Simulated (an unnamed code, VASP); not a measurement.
# One calculation of GaN, two programs

POSCAR

```
GaN
1.0
    3.1830984305      0.0000000000      0.0000000000
   -1.5915492153      2.7566441036      0.0000000000
    0.0000000000      0.0000000000      5.1835962350
Ga N
2 2
Direct
    0.3257011620      0.6666666667      0.9991101043
    0.6742988380      0.3333333333      0.4991101043
    0.2862094371      0.6666666667      0.3758898957
    0.7137905629      0.3333333333      0.8758898957
```

File INCAR.step1:

```
SYSTEM = GaN
PREC = Accurate
ENCUT = 520
ISMEAR = 0
SIGMA = 0.05
LREAL = .FALSE.
LASPH = .TRUE.
NELM = 60
NBANDS = 26
GGA = PE
ALGO = Normal
EDIFF = 1E-4
LWAVE = .TRUE.
LCHARG = .FALSE.
```

File INCAR.step2:

```
SYSTEM = GaN
PREC = Accurate
ENCUT = 520
EDIFF = 1E-6
ISMEAR = 0
SIGMA = 0.05
LREAL = .FALSE.
LASPH = .TRUE.
NELM = 60
ALGO = Normal
ISIF = 2
LWAVE = .FALSE.
LCHARG = .TRUE.
METAGGA = R2SCAN
LMIXTAU = .TRUE.
LELF = .TRUE.
LVHAR = .TRUE.
NBANDS = 26
ISTART = 1
```

The input KPOINTS:

```
regular mesh
0
G
  12 12 6
  0 0 0
```

Input for the unnamed code:

```yaml
crystal:
  lattice:
    - [3.1830984305, 0.0, 0.0]
    - [-1.5915492153, 2.7566441036, 0.0]
    - [0.0, 0.0, 5.183596235]
  atoms:
    - { symbol: Ga, position: [0.325701162, 0.6666666667, 0.9991101043] }
    - { symbol: Ga, position: [0.674298838, 0.3333333333, 0.4991101043] }
    - { symbol: "N", position: [0.2862094371, 0.6666666667, 0.3758898957] }
    - { symbol: "N", position: [0.7137905629, 0.3333333333, 0.8758898957] }
basis:
  ecutwfc: 500
kpoints:
  mp_grid: { grid: [12, 12, 6] }
hamiltonian:
  xc: r2scan
scf:
  occupations: { method: gaussian, width: 0.05 }
output:
  forces: true
  stress: true
  eigenvalues: true
```

Change from the starting cell: mode 10 (563.9 1/cm) frozen in, largest displacement -0.150 Å.

Alike in both runs: task single point; functional r2SCAN; k mesh 12 × 12 × 6; occupations gaussian, width 0.05 eV; no spin polarisation.

|  | VASP | unnamed code |
| --- | --- | --- |
| version | VASP 6.6.1 | unnamed code |
| potentials or method | VASP PAW PBE potentials, release 64 (Ga_d, N) | scalar-relativistic, plane waves, PAW |
| plane-wave cutoff (eV) | 520 | 500 |
| valence electrons in the cell | 36 | 36 |

```csv
,VASP,unnamed code,unnamed code less VASP
gap on the k mesh at the Fermi level (eV),2.23,2.23,+0.002
least direct gap on the mesh (eV),2.23,2.23,+0.002
pressure (GPa),4.8,3.8,-1.05
"traceless stress, the component that is largest in VASP (GPa)",12.55,12.15,-0.403
rms of the force components (eV/Å),1.479,1.454,-0.0249
```

VASP's potentials were made for PBE, not for r2SCAN. Atom by atom the forces differ by 0.026 eV/Å (rms over components).

How long it took:

|  | unnamed code | VASP |
| --- | --- | --- |
| wall time | 76 s | not given |
| run on | 2 threads | 1 core |
| processor | Intel Xeon at 2.5 GHz (Skylake/Cascade Lake) | virtual AMD Turin |
| launch command | `dft run input.yaml --threads 2 --pin off --max-ram 5120MiB --backend cpu --events-out ev --progress --plain --runs-dir out` | `mpirun -np 1 vasp_std > vasp.out` |

Each run was timed once on a shared host, so it is rough. A run may also have computed things that aren't shown. The unnamed code was a development build.
